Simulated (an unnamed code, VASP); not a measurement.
# Bi: VASP beside the unnamed code

```xyz
2
Lattice="4.5390 0.0000 0.0000 -2.2695 3.9309 0.0000 0.0000 0.0000 12.0064" Properties=species:S:1:pos:R:3 pbc="T T T"
Bi    0.0000    2.6206    3.0016
Bi    2.2695    1.3103    9.0048
```

Change from the starting cell: strain +0.000 along x and y, +0.015 along z, atoms carried along.

Alike in both runs: task single point; functional PBEsol; k mesh 12 × 12 × 4; occupations gaussian, width 0.15 eV; no spin polarisation.

```csv
,VASP,unnamed code
version,VASP 6.6.1,unnamed code
potentials or method,"VASP PAW PBE potentials, release 64 (Bi_d)","scalar-relativistic, plane waves, PAW"
plane-wave cutoff (eV),520,420
valence electrons in the cell,30,30
```

```csv
,VASP,unnamed code,unnamed code less VASP
gap on the k mesh at the Fermi level (eV),none,none,-
pressure (GPa),-3.4,-3.4,+0.02
"traceless stress, the component that is largest in VASP (GPa)",3.10,3.10,0.000
```

VASP's potentials were made for PBE, not for PBEsol. A gap of «none» marks a metal or a gap that the smearing closes.

Neither program's run includes spin-orbit coupling.
